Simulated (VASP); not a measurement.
# MgO (lda): elastic constants with LDA

MgO (lda):

```
CELL_PARAMETERS angstrom
0.00000 2.08035 2.08035
2.08035 0.00000 2.08035
2.08035 2.08035 0.00000
ATOMIC_POSITIONS crystal
Mg 0.00000 0.00000 0.00000
O 0.50000 0.50000 0.50000
```

* Program: VASP 6.6.1
* Task: elastic constants
* Functional: LDA
* Potentials or basis: VASP PAW LDA potentials, release 64 (Mg, O)
* Cutoff: 600 eV
* k mesh: 10 × 10 × 10
* Occupations: gaussian, width 0.01 eV
* Spin: no spin polarisation
* Dipole correction: no
* Ions in elastic constants: relaxed
* Further INCAR settings: ALGO = Normal; EDIFF = 1e-08; NBANDS = 11; IBRION = 6; POTIM = 0.015; NSW = 1; ISIF = 3

| Quantity | Value |
| --- | --- |
| Elastic constants C11, C12, C44 | 324, 93, 155 GPa |
| Voigt bulk modulus | 170 GPa |
| Highest phonon frequency at Γ, LO-TO splitting left out | 414 cm⁻¹ |

Phonon frequencies in cm⁻¹ (negative: imaginary):
```csv
q point,frequencies
"(0.000, 0.000, 0.000)",0 0 0 414 414 414
```

Elastic tensor in Voigt notation (GPa, in the Cartesian axes of the cell as first typed):
```
324  93  93   0   0   0
 93 324  93   0   0   0
 93  93 324   0   0   0
  0   0   0 155   0   0
  0   0   0   0 155   0
  0   0   0   0   0 155
```

Clamped-ion elastic tensor (GPa):
```
324  93  93   0   0   0
 93 324  93   0   0   0
 93  93 324   0   0   0
  0   0   0 155   0   0
  0   0   0   0 155   0
  0   0   0   0   0 155
```

Wall time 5.8 min on 1 thread of Intel Xeon 8259CL, with other jobs on the host, peak memory 0.25 GiB.

Note on the elastic constants: the cell is under a tension of 2.1 GPa (a pressure of −2.1 GPa), the mean of the first three numbers on the first "in kB" line of OUTCAR. By convention, VASP's IBRION = 6 tables give the curvature of the energy in logarithmic strain, while the moduli and stability follow from the slopes of stress against strain. In a stressed cell the two differ by the pressure in the nine constants of the upper-left block (C11, C12, …, C33). So 2.1 GPa was taken from those nine, and the others, such as C44, are unchanged. That makes C11 324 GPa in place of 326, and the Voigt bulk modulus 170 GPa in place of 172.

Caveat: the cell is under stress, which shifts elastic constants.
